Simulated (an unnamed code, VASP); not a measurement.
One calculation of N, two programs

```
N
1.0
     5.64400    0.00000    0.00000
     0.00000    5.64400    0.00000
     0.00000    0.00000    5.64400
N
8
Direct
  0.05400 0.05400 0.05400
  0.44600 0.94600 0.55400
  0.55400 0.44600 0.94600
  0.94600 0.55400 0.44600
  0.94600 0.94600 0.94600
  0.55400 0.05400 0.44600
  0.44600 0.55400 0.05400
  0.05400 0.44600 0.55400
```

Alike in both runs: task relaxation of cell and atoms; functional r2SCAN; k mesh 3 × 3 × 3; occupations fermi-dirac, width 0.05 eV; no spin polarisation.

```csv
,VASP,unnamed code
version,VASP 6.6.1,unnamed code
potentials or method,"VASP PAW PBE potentials, release 64 (N)","plane waves (500 eV) with PAW, scalar-relativistic"
plane-wave cutoff (eV),600,500
valence electrons in the cell,40,40
```

```csv
,VASP,unnamed code,unnamed code less VASP
relaxed volume (Å³/atom),22.49,24.19,+1.705
relaxed length of the cell vector where the two differ most in proportion (Å),5.645,5.785,+0.1392
```

VASP's potentials were made for PBE, not for r2SCAN.

Noted on VASP's run: the standard files for N, O and F lose accuracy on very short bonds.
